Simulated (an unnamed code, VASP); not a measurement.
**N in VASP and in the unnamed code**

```
N
1.0
     9.00000    0.00000    0.00000
     0.00000    9.20000    0.00000
     0.00000    0.00000   10.50000
N
2
Cartesian
  4.5000 4.6000 5.8011
  4.5000 4.6000 4.6989
```

Alike in both runs: functional PBE; dispersion D3(BJ); k mesh 1 × 1 × 1; occupations gaussian, width 0.01 eV; no spin polarisation.

The unnamed code relaxed the structure, and its values are those at the end. VASP's run is a single point on that final structure, the one shown.

|  | VASP | unnamed code |
| --- | --- | --- |
| version | VASP 6.6.1 | unnamed code |
| potentials or method | VASP PAW PBE potentials, release 64 (N) | scalar-relativistic, plane waves, PAW |
| plane-wave cutoff (eV) | 520 | 420 |
| valence electrons in the cell | 10 | 10 |

```csv
,VASP,unnamed code,unnamed code less VASP
gap on the k mesh at the Fermi level (eV),8.20,8.24,+0.042
rms of the force components (eV/Å),1.009,0.004,-1.0054
```

One of these differences is far larger than is usual between the two programs; its cause wasn't traced.

Noted on VASP's run: the standard files for N, O and F lose accuracy on very short bonds.

How long it took:

- unnamed code: 1.8 s of wall time on 2 threads of an Arm Neoverse V2, started by `dft run input.yaml --threads 2 --pin off --max-ram 5120MiB --backend cpu --events-out ev --progress --plain --runs-dir out`.

Each time is that of a single run on a host shared with other jobs, which can slow it. The unnamed code's time covers its whole relaxation, of 2 steps. The unnamed code was a development build. These times show the scale of the cost.
